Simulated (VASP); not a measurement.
**PtS2: single point with r2SCAN**

System: PtS2, a slab with vacuum.

```xyz
3
Lattice="3.5380 0.0000 0.0000 -1.7690 3.0640 0.0000 0.0000 0.0000 29.6850" Properties=species:S:1:pos:R:3 pbc="T T T"
Pt    0.0000    0.0000    9.0000
S     0.0000    2.0427   10.2397
S     1.7690    1.0213    7.7603
```

| Quantity | Value |
| --- | --- |
| Program | VASP 6.6.1 |
| Task | single point |
| Functional | r2SCAN |
| Potentials or basis | VASP PAW PBE potentials, release 64 (Pt, S) |
| Cutoff | 520 eV |
| k mesh | 12 × 12 × 1 |
| Occupations | gaussian, width 0.01 eV |
| Spin | no spin polarisation |

The largest force is 0.006 eV/Å and the band gap on the k mesh is 2.05 eV (least direct gap 2.21 eV).

Forces on the atoms (eV/Å):
```
Pt   0.000  0.000  0.000
S    0.000  0.000 -0.006
S    0.000  0.000  0.006
```

Levels at points of the mesh, in eV from the valence-band top:
| k point | band 8 | band 9 | band 10 | band 11 | band 12 | band 13 | band 14 | band 15 |
| --- | --- | --- | --- | --- | --- | --- | --- | --- |
| (0.00, 0.00, 0.00) | -0.84 | -0.68 | -0.22 | -0.22 | 3.49 | 3.49 | 6.22 | 6.44 |
| (0.50, 0.00, 0.00) | -2.22 | -2.01 | -1.75 | -1.45 | 3.14 | 3.26 | 6.00 | 7.38 |

It took 8 min on 1 thread of Intel(R) Xeon(R) 6975P-C (Granite Rapids) (shared host), peak memory 0.51 GiB.

Caveat: the PAW data sets were made with another functional, which shifts forces and pressure a little; spin-orbit coupling is left out, which moves the levels of the heavy elements.
